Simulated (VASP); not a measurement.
A run of VASP 6.6.1:

INCAR

```
SYSTEM = ZrSi2
PREC     = Accurate       ! precision mode
ENCUT    = 400            ! plane-wave cutoff, eV
EDIFF    = 1E-6           ! SCF threshold, eV
ISMEAR   = 0              ! smearing method
SIGMA    = 0.1            ! smearing width, eV
LREAL    = .FALSE.        ! projectors in reciprocal space
LASPH    = .TRUE.         ! aspherical terms in the spheres
NELM     = 120            ! most SCF steps
ALGO     = Normal         ! electronic algorithm
ISIF     = 2              ! what is computed and relaxed
LWAVE    = .FALSE.        ! write WAVECAR
LCHARG   = .FALSE.        ! write CHGCAR
LDIPOL   = .TRUE.       
IDIPOL   = 3            
DIPOL    = 0.5 0.5 0.301
GGA      = PE             ! functional
NBANDS   = 17             ! bands
GGA_COMPAT= .FALSE.      
NELMDL   = -8
```

Contents of KPOINTS:

```
Automatic mesh
0
G
  4 4 1
  0 0 0
```

POSCAR

```
ZrSi2
1.0
    3.5171527467      0.0000000000      0.0000000000
    0.0000000000      3.5171527467      0.0000000000
    0.0000000000      0.0000000000     28.2743986400
Zr Si
1 2
Direct
    0.0000000000      0.0000000000      0.3006253151
    0.5000000000      0.5000000000      0.3434905508
    0.5000000000      0.5000000000      0.2577600794
```

Potentials or basis: VASP PAW PBE potentials, release 64 (Zr_sv, Si).

Command:

```sh
$ cat potpaw_PBE.64/Zr_sv/POTCAR potpaw_PBE.64/Si/POTCAR > POTCAR
$ mpirun -np 1 vasp_std > vasp.out
```

Hardware: 1 thread of Intel Xeon 8481C, on a shared host.

Q: How long does it take, and how much memory?

A: Run time: 51 s on 1 thread of Intel Xeon 8481C (shared host), peak memory 0.31 GiB. Counts: scf iterations 25, k points 6.
